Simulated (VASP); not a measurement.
A run of VASP 6.6.1:

The input INCAR:

```
  PREC = Accurate
  ENCUT = 520
  EDIFF = 1E-6
  ISMEAR = 0
  SIGMA = 0.05
  LREAL = False
  LASPH = True
  NELM = 120
  ALGO = Normal
  ISIF = 2
  LWAVE = False
  LCHARG = False
  LDIPOL = True
  IDIPOL = 3
  DIPOL = 0.5 0.5 0.357
  GGA = PE
  IVDW = 12
  ISYM = 0
  NBANDS = 16
  GGA_COMPAT = False
  NELMDL = -8
```

KPOINTS

```
regular mesh
0
Gamma
  12 12 1
```

File POSCAR:

```
BN
1.0
    2.5081782805      0.0000000000      0.0000000000
   -1.2540891402      2.1721461081      0.0000000000
    0.0000000000      0.0000000000     17.5000000000
B N
2 2
Direct
    0.3333333333      0.6666666667      0.2571428571
    1.1666666667     -0.1666666667      0.4571428571
    0.6666666667      0.3333333333      0.2571428571
    0.8333333333      0.1666666667      0.4571428571
```

Potentials or basis: VASP PAW PBE potentials, release 64 (B, N).

Launch:

```bash
$ cat potpaw_PBE.64/B/POTCAR potpaw_PBE.64/N/POTCAR > POTCAR
$ mpirun -np 1 vasp_std > vasp.out
```

Hardware: 1 thread of Intel Xeon 8481C, on a shared host.

Estimate the wall time of this run.

It took 3.1 min on 1 thread of Intel Xeon 8481C (shared host), peak memory 0.28 GiB. Counts: scf iterations 23, k points 74.
